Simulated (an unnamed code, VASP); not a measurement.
# Two plane-wave programs on KTaO3

File POSCAR:

```
KTaO3
1.0
    4.1497363471      0.0000000000      0.0000000000
    0.0000000000      4.1497363471      0.0000000000
    0.0000000000      0.0000000000      3.9386226160
K Ta O
1 1 3
Direct
    0.0000000000      0.0000000000      0.0000000000
    0.5000000000      0.5000000000      0.5000000000
    0.5000000000      0.5000000000      0.0000000000
    0.5000000000      0.0000000000      0.5000000000
    0.0000000000      0.5000000000      0.5000000000
```

File INCAR.step1:

```
SYSTEM = KTaO3
ALGO     = Normal         ! electronic algorithm
EDIFF    = 1E-5           ! SCF threshold, eV
ENCUT    = 520            ! plane-wave cutoff, eV
GGA      = PE             ! functional
ISIF     = 2              ! what is computed and relaxed
ISMEAR   = 0              ! smearing method
KPAR     = 4            
LASPH    = .TRUE.         ! aspherical terms in the spheres
LCHARG   = .FALSE.        ! write CHGCAR
LREAL    = .FALSE.        ! projectors in reciprocal space
LWAVE    = .TRUE.         ! write WAVECAR
NBANDS   = 27             ! bands
NELM     = 100            ! most SCF steps
PREC     = Accurate       ! precision mode
SIGMA    = 0.01           ! smearing width, eV
```

INCAR.step2

```
SYSTEM = KTaO3
ALGO     = Normal         ! electronic algorithm
EDIFF    = 1E-6           ! SCF threshold, eV
ENCUT    = 520            ! plane-wave cutoff, eV
GGA      = PE             ! functional
HFSCREEN = 0.2079         ! screening, 1/A
ISIF     = 2              ! what is computed and relaxed
ISMEAR   = 0              ! smearing method
ISTART   = 1            
KPAR     = 4            
LASPH    = .TRUE.         ! aspherical terms in the spheres
LCHARG   = .FALSE.        ! write CHGCAR
LHFCALC  = .TRUE.         ! exact exchange
LREAL    = .FALSE.        ! projectors in reciprocal space
LWAVE    = .FALSE.        ! write WAVECAR
NBANDS   = 27             ! bands
NELM     = 100            ! most SCF steps
PREC     = Accurate       ! precision mode
PRECFOCK = Fast         
SIGMA    = 0.01           ! smearing width, eV
```

Contents of KPOINTS:

```
k-points
0
G
  4 4 4
  0 0 0
```

Input for the unnamed code:

```yaml
crystal:
  lattice:
    - [4.1497363471, 0.0, 0.0]
    - [0.0, 4.1497363471, 0.0]
    - [0.0, 0.0, 3.938622616]
  atoms:
    - { symbol: K, position: [0.0, 0.0, 0.0] }
    - { symbol: Ta, position: [0.5, 0.5, 0.5] }
    - { symbol: O, position: [0.5, 0.5, 0.0] }
    - { symbol: O, position: [0.5, 0.0, 0.5] }
    - { symbol: O, position: [0.0, 0.5, 0.5] }
kpoints:
  mp_grid: { grid: [4, 4, 4] }
  band_path:
    path:
      - [0.0, 0.0, 0.0]
      - [0.0, 0.5, 0.0]
      - [0.5, 0.5, 0.0]
      - [0.5, 0.5, 0.5]
      - [-0.5, -0.5, 0.494792]
    npoints: 1
hamiltonian:
  xc: hse06
scf:
  occupations: { method: fixed }
  n_extra_bands: 5
output:
  forces: true
  stress: true
  eigenvalues: true
  write_density: true
  write_potential: true
  elf: true
  volumetric_format: npy
```

Change from the starting cell: epitaxial_xy strain +4.0%.

Alike in both runs: task single point; functional HSE06; k mesh 4 × 4 × 4; no spin polarisation.

|  | VASP | unnamed code |
| --- | --- | --- |
| version | VASP 6.6.1 | unnamed code |
| potentials or method | VASP PAW PBE potentials, release 64 (K_sv, Ta_pv, O) | plane waves, PAW |
| plane-wave cutoff (eV) | 520 | 420 |
| occupations | gaussian, width 0.01 eV | fixed |
| valence electrons in the cell | 38 | 40 |

|  | VASP | unnamed code | unnamed code less VASP |
| --- | --- | --- | --- |
| gap on the k mesh at the Fermi level (eV) | 3.17 | 3.25 | +0.080 |
| pressure (GPa) | -11.4 | -11.6 | -0.19 |
| traceless stress, the component that is largest in VASP (GPa) | 10.96 | 10.86 | -0.107 |

VASP's potentials hold 38 valence electrons a cell and the unnamed code's 40, so a difference there can come from the potentials and not from the codes. The unnamed code's warnings: stress exchange threshold loose, stress scf threshold loose.

Neither program's run includes spin-orbit coupling.

Time and hardware:

|  | unnamed code | VASP |
| --- | --- | --- |
| wall time | 29 s | not given |
| run on | 2 threads | 4 cores (one MPI rank each) |
| processor | AMD EPYC 7R13 (Zen 3) | virtual AMD Turin |
| GPUs | 1 NVIDIA H100 GPU | none |
| launch command | not recorded | `mpirun -np 4 vasp_std > vasp.out` |

Each run was timed once on a host shared with other jobs, which can slow it. A run may also have computed things that aren't shown. The unnamed code was a development build. These times show the scale of the cost.
